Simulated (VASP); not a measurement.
A run of VASP 6.6.1 is set up as follows.

INCAR

```
PREC     = Accurate       # precision mode
ENCUT    = 520            # plane-wave cutoff, eV
EDIFF    = 1E-6           # SCF threshold, eV
ISMEAR   = 0              # smearing method
SIGMA    = 0.05           # smearing width, eV
LREAL    = False          # projectors in reciprocal space
LASPH    = True           # aspherical terms in the spheres
NELM     = 60             # most SCF steps
ALGO     = Normal         # electronic algorithm
ISIF     = 2              # what is computed and relaxed
LWAVE    = False          # write WAVECAR
LCHARG   = False          # write CHGCAR
GGA      = CA             # functional
NBANDS   = 28             # bands
```

KPOINTS

```
regular mesh
0
Gamma
  8 6 6
```

POSCAR

```
SnO
1.0
    3.3550050000      0.0000000000      0.0000000000
    0.0000000000      5.6741040000      0.0000000000
    0.0000000000      0.0000000000      4.2219700000
Sn O
2 2
Direct
    0.0948427950      0.2879879953      0.5664366572
    0.5000000000      0.7680910000      0.0131440000
    0.0000000000      0.8912500000      0.7368570000
    0.5000000000      0.1087500000      0.2368570000
```

Potentials or basis: VASP PAW LDA potentials, release 64 (Sn_d, O).

Command:

```bash
$ cat potpaw_LDA.64/Sn_d/POTCAR potpaw_LDA.64/O/POTCAR > POTCAR
$ mpirun -np 1 vasp_std > vasp.out
```

Task: Estimate the band gap on the k mesh.

Result: 0.65 eV (least direct gap 0.94 eV).

Task: Predict the largest force.

Result: 3.290 eV/Å.

Task: Estimate the pressure.

Result: -11.6 GPa.

Stress tensor (GPa, compression positive):
```
 -9.19  -0.64   0.66
 -0.64 -14.85  -2.54
  0.66  -2.54 -10.77
```

Caveat: the cell differs from its parent crystal (atom 1 (Sn) moved by (+0.450, +0.225) A along [1 1 0] and z); the stress differs along the axes, from -15 to -9 GPa; semilocal functionals underestimate gaps, and a narrow one can read as zero; spin-orbit coupling is left out, which moves the levels of the heavy elements; forces of over 1 eV/Å act on the atoms, so gaps and moduli don't describe the material at rest. A k mesh can miss the band edges.

The LDA single point behind this (4 atoms in its input) took 8.1 min of wall time on one MPI rank of Intel Xeon 8259CL. The host was shared, so the time is rough.
